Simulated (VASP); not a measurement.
# B16N16O (a cell with a defect) in VASP: a series of runs

Aim: see how the results for B16N16O (a cell with a defect) move with the level of theory and the settings. Levels: LDA, r2SCAN, HSE06. Tasks: single point.

Program: VASP 6.6.1. These are calculated values, not measurements. Logs are shortened: lines on timing, memory, paths and dates and some standing lists are left out, and cuts for length are marked.

## 1. The cell of the first run

The cell holds a defect, 33 atoms: a = 6.277 Å, b = 6.277 Å, c = 6.277 Å, α = 109.47°, β = 109.47°, γ = 109.47°.

## 2. Single point, LDA

Input file INCAR:

```
  PREC = Accurate
  ENCUT = 520
  EDIFF = 1E-6
  ISMEAR = -1
  SIGMA = 0.01
  LREAL = Auto
  LASPH = T
  NELM = 120
  ALGO = Normal
  ISIF = 2
  LWAVE = F
  LCHARG = F
  GGA = CA
  NBANDS = 89
  GGA_COMPAT = F
```

Input file KPOINTS:

```
Automatic mesh
0
Gamma
  1 1 1
  0.25 0.25 0.25
```

Input file POSCAR:

```
B16N16O
1.0
   -3.6241103800      3.6241103800     -3.6241103800
    3.6241103800      3.6241103800      3.6241103800
    3.6241103800     -3.6241103800     -3.6241103800
B N O
16 16 1
Direct
    0.0097984400      0.0007853000     -0.0002972600
    0.0098001800      0.2561056800      0.7443838800
   -0.0096551300      0.4910576200      0.4899761600
   -0.0096569400      0.7463772900      0.2346542700
    0.2441887200     -0.0120073200      0.7315907700
    0.2449944600      0.2432150600      0.4795425900
    0.2323699500      0.5193804800      0.2629771800
    0.2449942200      0.7359462600     -0.0131869100
    0.5000719100      0.0056103400      0.4923894200
    0.5000733100      0.2127996000      0.2165265900
    0.5000732800      0.4729302900     -0.0436035400
    0.5000715000      0.7487914500      0.7492067600
    0.7551474100     -0.0089778200      0.2418904100
    0.7559537600      0.2438742400     -0.0125277100
    0.7551474700      0.4982919300      0.7346186000
    0.7677703800      0.7870827200      0.5306794800
    0.0000693900     -0.0049373000      0.2386605700
    0.0162266900      0.2567984000      0.0003969000
    0.0000711400      0.4950634300      0.7386615500
   -0.0160870500      0.7406415100      0.4842399300
    0.2443511200     -0.0257485200     -0.0215034500
    0.2443515000      0.2348986700      0.7178481900
    0.2397424300      0.5006174700      0.4993994300
    0.2397423200      0.7558020600      0.2442152200
    0.5000712400     -0.0041643000      0.7394342100
    0.5000714900      0.2508574400      0.4801157400
    0.5000740600      0.4113658100      0.1549622500
    0.5000716500      0.7365197600     -0.0055449300
    0.7604006700      0.0161311100      0.5045440900
    0.7557932100      0.2299709300      0.2342171100
    0.7557927900      0.4906190600     -0.0264324400
    0.7603999900      0.7609458100      0.7597276900
    0.5000662300      0.5919894900      0.3355883600
```

Potentials or basis: VASP PAW LDA potentials, release 64 (B, N, O).

The run is started by

```console
$ cat potpaw_LDA.64/B/POTCAR potpaw_LDA.64/N/POTCAR potpaw_LDA.64/O/POTCAR > POTCAR
$ mpirun -np 1 vasp_std > vasp.out
```

OUTCAR:

```text
PREC = Accurate
   ENCUT = 520
   EDIFF = 1E-6
   ISMEAR = -1
   LREAL = Auto
   LASPH = T
   NELM = 120
   ISIF = 2
   GGA = CA

 ion  position               nearest neighbor table
   1  0.010  0.001  1.000-  32 1.53  17 1.53  21 1.58  18 1.59
   2  0.010  0.256  0.744-  29 1.53  19 1.53  22 1.58  18 1.59
   3  0.990  0.491  0.490-  23 1.53  19 1.53  30 1.58  20 1.59
   4  0.990  0.746  0.235-  24 1.53  17 1.53  31 1.58  20 1.59
   5  0.244  0.988  0.732-  25 1.57  21 1.58  22 1.58  20 1.58
   6  0.245  0.243  0.480-  22 1.52  17 1.54  26 1.58  23 1.59
[... 18 lines left out ...]
  25  0.500  0.996  0.739-  12 1.57   9 1.57  14 1.57   5 1.57
  26  0.500  0.251  0.480-   9 1.57  15 1.58   6 1.58  10 1.59
  27  0.500  0.411  0.155-  33 1.31  11 1.42  10 1.42
  28  0.500  0.737  0.994-  12 1.57  13 1.58   8 1.58  11 1.59
  29  0.760  0.016  0.505-  16 1.51   2 1.53   9 1.59  13 1.59
  30  0.756  0.230  0.234-  13 1.52  10 1.54   3 1.58  14 1.58
  31  0.756  0.491  0.974-  15 1.52  11 1.54   4 1.58  14 1.58
  32  0.760  0.761  0.760-  16 1.51   1 1.53  12 1.59  15 1.59
  33  0.500  0.592  0.336-  27 1.31   7 1.44  16 1.44

  LATTYP: Found a body centered cubic cell.
 ALAT       =     7.2482207600

  Lattice vectors:

 A1 = (  -3.6241103800,   3.6241103800,  -3.6241103800)
 A2 = (   3.6241103800,   3.6241103800,   3.6241103800)
 A3 = (   3.6241103800,  -3.6241103800,  -3.6241103800)

Analysis of symmetry for initial positions (statically):
=====================================================================
 Subroutine PRICEL returns:
 Original cell was already a primitive cell.

 Routine SETGRP: Setting up the symmetry group for a
 body centered cubic supercell.

 Subroutine GETGRP returns: Found  2 space group operations
 (whereof  1 operations were pure point group operations)
 out of a pool of 48 trial point group operations.

The static configuration has the point symmetry C_1 .
 The point group associated with its full space group is C_1h.

Analysis of symmetry for dynamics (positions and initial velocities):
=====================================================================
 Subroutine PRICEL returns:
 Original cell was already a primitive cell.

 Routine SETGRP: Setting up the symmetry group for a
 body centered cubic supercell.

 Subroutine GETGRP returns: Found  2 space group operations
 (whereof  1 operations were pure point group operations)
 out of a pool of 48 trial point group operations.

The dynamic configuration has the point symmetry C_1 .
 The point group associated with its full space group is C_1h.

 Subroutine INISYM returns: Found  2 space group operations
 (whereof  1 operations are pure point group operations),
 and found     1 'primitive' translations

----------------------------------------------------------------------------------------

                                     Primitive cell

  volume of cell :     190.3988

  direct lattice vectors                    reciprocal lattice vectors
    -3.624110380  3.624110380 -3.624110380     0.000000000  0.137964893 -0.137964893
     3.624110380  3.624110380  3.624110380     0.137964893  0.137964893  0.000000000
     3.624110380 -3.624110380 -3.624110380     0.137964893  0.000000000 -0.137964893

  length of vectors
     6.277143310  6.277143310  6.277143310     0.195111823  0.195111823  0.195111823

  position of ions in fractional coordinates (direct lattice)
     0.009798440  0.000785300  0.999702740
     0.009800180  0.256105680  0.744383880
     0.990344870  0.491057620  0.489976160
     0.990343060  0.746377290  0.234654270
     0.244188720  0.987992680  0.731590770
     0.244994460  0.243215060  0.479542590
[... 25 lines left out ...]
     0.760399990  0.760945810  0.759727690
     0.500066230  0.591989490  0.335588360

  ion indices of the primitive-cell ions
   primitive index   ion index
                 1           1
                 2           2
                 3           3
                 4           4
                 5           5
                 6           6
[... 25 lines left out ...]
                32          32
                33          33

----------------------------------------------------------------------------------------

 KPOINTS: Automatic mesh

Automatic generation of k-mesh.
 Grid dimensions read from file:
 generate k-points for:    1    1    1

 Generating k-lattice:

  Cartesian coordinates                     Fractional coordinates (reciprocal lattice)
     0.000000000  0.137964893 -0.137964893     1.000000000  0.000000000  0.000000000
     0.137964893  0.137964893  0.000000000     0.000000000  1.000000000  0.000000000
     0.137964893  0.000000000 -0.137964893     0.000000000  0.000000000  1.000000000

  Length of vectors
     0.195111823  0.195111823  0.195111823

  Shift w.r.t. Gamma in fractional coordinates (k-lattice)
     0.250000000  0.250000000  0.250000000

 Subroutine IBZKPT returns following result:
 ===========================================

 Found      1 irreducible k-points:

 Following reciprocal coordinates:
            Coordinates               Weight
  0.250000  0.250000  0.250000      2.000000
   k-points           NKPTS =      1   k-points in BZ     NKDIM =      1   number of bands    NBANDS=     89
   number of dos      NEDOS =    301   number of ions     NIONS =     33
   total plane-waves  NPLWV = 110592
   dimension x,y,z NGX =    48 NGY =   48 NGZ =   48
   dimension x,y,z NGXF=    96 NGYF=   96 NGZF=   96
   ions per type =              16  16   1
   NGX,Y,Z   is equivalent  to a cutoff of  12.71, 12.71, 12.71 a.u.
   NGXF,Y,Z  is equivalent  to a cutoff of  25.42, 25.42, 25.42 a.u.
 SYSTEM =  unknown system
   PREC   = accura    normal or accurate (medium, high low for compatibility)
   ISTART =      0    job   : 0-new  1-cont  2-samecut
   ICHARG =      2    charge: 1-file 2-atom 10-const
   ISPIN  =      1    spin polarized calculation?
   LNONCOLLINEAR =      F non collinear calculations
   LSORBIT =      F    spin-orbit coupling
   LASPH  =      T    aspherical Exc in radial PAW
   ENCUT  =  520.0 eV  38.22 Ry    6.18 a.u.  11.67 11.67 11.67*2*pi/ulx,y,z
   NELM   =    120;   NELMIN=  2; NELMDL= -5     # of ELM steps
   EDIFF  = 0.1E-05   stopping-criterion for ELM
   LREAL  =      T    real-space projection
   EDIFFG = 0.1E-04   stopping-criterion for IOM
   NSW    =      0    number of steps for IOM
   IBRION =     -1    ionic relax: 0-MD 1-quasi-New 2-CG
   NFREE  =      0    steps in history (QN), initial steepest desc. (CG)
   ISIF   =      2    stress and relaxation
   ISYM   =      2    0-nonsym 1-usesym 2-fastsym
   POTIM  = 0.5000    time-step for ionic-motion
   TEBEG  =    0.0;   TEEND  =   0.0 temperature during run
   PSTRESS=    0.0 pullay stress
   NELECT =     134.0000    total number of electrons
   NUPDOWN=      -1.0000    fix difference up-down
   EMIN   =  10.00;   EMAX   =-10.00  energy-range for DOS
   EFERMI =   0.00;   METHOD = LEGACY
   ISMEAR =    -1;   SIGMA  =   0.01  broadening in eV -4-tet -1-fermi 0-gaus
   EFERMI_NEDOS =   21; number of points for ismear=-14 and -15
   IALGO  =     38    algorithm
   IMIX   =      4    mixing-type and parameters
     AMIX     =   0.40;   BMIX     =  1.00
     AMIX_MAG =   1.60;   BMIX_MAG =  1.00
  volume/ion in A,a.u.               =       5.77        38.94
  Fermi-wavevector in a.u.,A,eV,Ry     =   1.456202  2.751823 28.851492  2.120525
  Thomas-Fermi vector in A             =   2.573148
   LORBIT       =      0    0 simple, 1 ext, 2 COOP (PROOUT), +10 PAW based schemes
   GGA     = CA    functional components
   LHFCALC =     F    Hartree Fock is set to
   AEXX    =    0.0000 exact exchange contribution
   IVDW    =     0    specifies the selected vdW correction
   LEPSILON=     F    determine dielectric tensor
   LRPA    =     F    only Hartree local field effects (RPA)
 non-spin polarized calculation
  energy-cutoff  :      520.00
  volume of cell :      190.40
 maximum number of plane-waves:      5072
 NGX is ok and might be reduce to    48

 number of electron     134.0000000 magnetization

 Free energy of the ion-electron system (eV)
  ---------------------------------------------------
  ext. energy  EPLUGINS =         0.00000000
  ---------------------------------------------------
  free energy    TOTEN  =      -309.80281185 eV

  energy without entropy =     -309.80281185  energy(sigma->0) =     -309.80281185

 E-fermi :   9.2387     XC(G=0): -13.2270

 val. band max:        8.9503238380   @ k =   0.2500   0.2500   0.2500
 cond. band min:      13.6966560338   @ k =   0.2500   0.2500   0.2500
 fundamental gap:      4.7463321958
 Fermi energy:         9.2387294515

 k-point     1 :       0.2500    0.2500    0.2500
  band No.  band energies     occupation
      1     -16.3225      2.00000
      2     -11.2158      2.00000
      3     -11.1861      2.00000
      4     -11.1411      2.00000
      5      -9.9992      2.00000
      6      -8.2552      2.00000
[... 71 lines left out ...]
     78      15.6831      0.00000
     79      16.1145      0.00000
 [bands above 79 left out]

------------------------ aborting loop because EDIFF is reached ----------------------------------------

  FORCE on cell =-STRESS in cart. coord.  units (eV):
  Direction    XX          YY          ZZ          XY          YZ          ZX
  --------------------------------------------------------------------------------------
  -------------------------------------------------------------------------------------
  Total       26.7611695     -1.0320402     -1.0320402     -0.0007497     -0.0060024      0.0007497
  in kB      225.1912077     -8.6844626     -8.6844626     -0.0063087     -0.0505092      0.0063087
  external PRESSURE =      69.2740942 kB  Pullay stress =       0.0000000 kB

 VOLUME and BASIS-vectors are now :
 -----------------------------------------------------------------------------
  energy-cutoff  :      520.00
  volume of cell :      190.40
      direct lattice vectors                 reciprocal lattice vectors
    -3.624110380  3.624110380 -3.624110380     0.000000000  0.137964893 -0.137964893
     3.624110380  3.624110380  3.624110380     0.137964893  0.137964893  0.000000000
     3.624110380 -3.624110380 -3.624110380     0.137964893  0.000000000 -0.137964893

 POSITION                                       TOTAL-FORCE (eV/Angst)
 -----------------------------------------------------------------------------------
      3.59037     -3.58468     -3.65570        -0.000184     -0.010521     -0.006977
      3.59037     -1.73406     -1.80509        -0.000184      0.006977      0.010521
     -0.03374      3.59304     -3.58520        -0.000081     -0.006950     -0.010319
     -0.03375      5.44365     -1.73457        -0.000081      0.010319      0.006950
      5.34699      1.81420      0.04426         0.007673      0.002649     -0.002649
      1.73147      0.03141     -1.74436         0.002179      0.001234      0.009514
[... 25 lines left out ...]
      2.75532      2.76019     -2.75136         0.000299      0.018016      0.019507
      1.54935      2.74152     -0.88307        -0.119704      0.000506     -0.000506
 -----------------------------------------------------------------------------------
    total drift:                                0.002989     -0.050481     -0.049533

  FREE ENERGIE OF THE ION-ELECTRON SYSTEM (eV)
  ---------------------------------------------------
  free  energy   TOTEN  =      -309.8028118474 eV

  energy  without entropy=     -309.8028118474  energy(sigma->0) =     -309.80281185
```

Wall time 56 s (1 thread of Intel Xeon (Emerald Rapids), shared host); peak memory 0.26 GiB.

Results:

- Free energy: -309.8028 eV
- Pressure: 6.9 GPa
- Largest force: 0.149 eV/Å
- Band gap on the k mesh: 4.75 eV

Forces in eV/Å, atoms in the order of the input:
```
B    0.000 -0.011 -0.007
B    0.000  0.007  0.011
B    0.000 -0.007 -0.010
B    0.000  0.010  0.007
B    0.008  0.003 -0.003
B    0.002  0.001  0.010
B   -0.005  0.095 -0.095
B    0.002 -0.010 -0.001
B   -0.022 -0.005 -0.005
B   -0.011  0.030  0.030
B   -0.011 -0.030 -0.030
B   -0.022  0.005  0.005
B    0.002 -0.001 -0.009
B    0.008 -0.003  0.003
B    0.002  0.009  0.001
B   -0.005 -0.095  0.095
N   -0.001  0.000  0.000
N    0.014 -0.004  0.004
N   -0.001  0.000  0.000
N    0.014  0.004 -0.004
N    0.003  0.020 -0.008
N    0.003  0.008 -0.020
N    0.000  0.019  0.018
N    0.000 -0.018 -0.019
N    0.002  0.000  0.000
N   -0.008 -0.004 -0.004
N    0.149  0.000  0.000
N   -0.008  0.004  0.004
N    0.000 -0.020 -0.018
N    0.003 -0.008  0.021
N    0.003 -0.021  0.008
N    0.000  0.018  0.020
O   -0.120  0.001 -0.001
```

Caveat: the k points lie up to 1.23 Å⁻¹ apart.

## 3. Single point, r2SCAN

POSCAR is that of step 2.

Input file INCAR.step1:

```
SYSTEM = B16N16O
PREC = Accurate
ENCUT = 580
ISMEAR = -1
SIGMA = 0.01
LREAL = Auto
LASPH = .TRUE.
NELM = 120
NBANDS = 89
GGA = PE
ALGO = Normal
EDIFF = 1E-5
LWAVE = .TRUE.
LCHARG = .FALSE.
GGA_COMPAT = .FALSE.
```

Input file INCAR.step2:

```
SYSTEM = B16N16O
PREC = Accurate
ENCUT = 580
EDIFF = 1E-6
ISMEAR = -1
SIGMA = 0.01
LREAL = Auto
LASPH = .TRUE.
NELM = 120
ALGO = Normal
ISIF = 2
LWAVE = .FALSE.
LCHARG = .TRUE.
METAGGA = R2SCAN
LMIXTAU = .TRUE.
LELF = .TRUE.
LVHAR = .TRUE.
NBANDS = 89
ISTART = 1
GGA_COMPAT = .FALSE.
```

KPOINTS is that of step 2.

Potentials or basis: VASP PAW PBE potentials, release 64 (B, N, O).

The run is started by

```console
$ cat potpaw_PBE.64/B/POTCAR potpaw_PBE.64/N/POTCAR potpaw_PBE.64/O/POTCAR > POTCAR
$ cp INCAR.step1 INCAR
$ mpirun -np 1 vasp_std > vasp.out
$ cp INCAR.step2 INCAR
$ mpirun -np 1 vasp_std > vasp.out
```

It took 5.1 min on 1 thread of Intel Xeon 8481C, shared host; peak memory 0.4 GiB.

Results (log left out):

```
Free energy            : -305.5947 eV
Pressure               : 17.5 GPa
Largest force          : 0.213 eV/Å
Band gap on the k mesh : 5.46 eV
```

Forces on the atoms (eV/Å):
```
B   -0.010 -0.055 -0.001
B   -0.010  0.001  0.055
B   -0.010 -0.001 -0.055
B   -0.010  0.055  0.001
B   -0.017 -0.002  0.002
B    0.020 -0.050 -0.018
B   -0.005  0.086 -0.086
B    0.020  0.018  0.050
B    0.003  0.000 -0.001
B    0.031  0.116  0.117
B    0.031 -0.117 -0.116
B    0.003  0.001  0.000
B    0.019  0.050  0.018
B   -0.016  0.001 -0.001
B    0.019 -0.018 -0.050
B   -0.005 -0.086  0.086
N   -0.001  0.000  0.000
N    0.025 -0.001  0.001
N   -0.001  0.000  0.000
N    0.026  0.001 -0.001
N   -0.006  0.000 -0.043
N   -0.006  0.043  0.000
N   -0.025  0.032  0.057
N   -0.025 -0.057 -0.032
N   -0.003  0.000  0.000
N   -0.006  0.008  0.007
N   -0.185  0.000  0.000
N   -0.006 -0.007 -0.008
N   -0.025 -0.032 -0.057
N   -0.006 -0.043  0.000
N   -0.006  0.000  0.043
N   -0.025  0.057  0.032
O    0.213  0.001 -0.001
```

Stress tensor (GPa, compression positive):
```
33.78  0.00  0.00
 0.00  9.35 -0.20
 0.00 -0.20  9.35
```

Levels at points of the mesh, in eV from the valence-band top:
| k point | band 65 | band 66 | band 67 | band 68 | band 69 | band 70 |
| --- | --- | --- | --- | --- | --- | --- |
| (0.25, 0.25, 0.25) | -2.44 | -1.98 | 0.00 | 5.46 | 5.80 | 6.24 |

Caveat: the k points lie up to 1.23 Å⁻¹ apart; the PAW data sets were made with another functional, which shifts forces and pressure a little.

(Part 1 of 2 ends here.)
